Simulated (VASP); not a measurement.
# Be: single point with PBE

The system is Be.

```
Be
1.0
     2.31078    0.00000    0.00000
    -1.15539    2.00119    0.00000
     0.00000    0.00000    3.63209
Be
2
Direct
  0.33333 0.66667 0.25000
  0.66667 0.33333 0.75000
```

| Quantity | Value |
| --- | --- |
| Program | VASP 6.6.1 |
| Task | single point |
| Functional | PBE |
| Potentials or basis | VASP PAW PBE potentials, release 64 (Be) |
| Cutoff | 600 eV |
| k mesh | 21 × 21 × 12 |
| Occupations | gaussian, width 0.1 eV |
| Spin | no spin polarisation |

```yaml
Pressure: -6.6 GPa
Band_gap_on_the_k_mesh: zero (bands 2 and 3 overlap by 2.03 eV)
```

Levels at points of the mesh, in eV from the Fermi level:
| k point | band 1 | band 2 | band 3 | band 4 | band 5 | band 6 |
| --- | --- | --- | --- | --- | --- | --- |
| (0.00, 0.00, 0.00) | -11.06 | -4.25 | 0.91 | 15.18 | 15.18 | 17.92 |
| (0.00, 0.00, 0.50) | -8.94 | -8.94 | 10.23 | 10.23 | 16.75 | 16.75 |

Wall time 28 s on 1 thread of Intel Xeon 8481C, on a shared host, peak memory 0.17 GiB.

Caveat: the cell stands under tension.
